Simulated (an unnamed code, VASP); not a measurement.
# Sc2GaN3 in VASP and in the unnamed code

```
Sc Ga N
1.0
     3.35000    0.00000    0.00000
    -1.67500    2.90119    0.00000
     0.00000    0.00000    8.30000
Sc Ga N
2 1 3
Direct
  0.66667 0.33333 0.33330
  0.33333 0.66667 0.66670
  0.00000 0.00000 0.00000
  0.33333 0.66667 0.16670
  0.00000 0.00000 0.50000
  0.66667 0.33333 0.83330
```

Alike in both runs: task relaxation of cell and atoms; functional PBE; k mesh 4 × 4 × 2; occupations gaussian, width 0.15 eV; no spin polarisation.

|  | VASP | unnamed code |
| --- | --- | --- |
| version | VASP 6.6.1 | unnamed code |
| potentials or method | VASP PAW PBE potentials, release 64 (Sc_sv, Ga_d, N), cutoff 600 eV | scalar-relativistic, plane waves, PAW |
| valence electrons in the cell | 50 | 50 |

```csv
,VASP,unnamed code,unnamed code less VASP
"gap on the k mesh at the Fermi level, each at its own relaxed structure (eV)",0.80,0.84,+0.038
relaxed volume (Å³/atom),10.98,10.92,-0.055
relaxed cell length with the largest relative difference (Å),3.167,3.162,-0.0057
```

The k mesh is coarse, so the values compare programs but aren't converged. Noted on VASP's run: the volume moved by over 15 %.

Time and hardware:

- unnamed code: 11 s of wall time on 1 thread of an Arm Neoverse V1, started by `dft run input.yaml --threads 1 --pin off --max-ram 2560MiB --backend cpu --events-out ev --progress --plain --runs-dir out`.

Each run was timed once on a host shared with other jobs, which can slow it. The unnamed code's time covers its whole relaxation, of 6 steps. The unnamed code was a development build. These times show the scale of the cost.
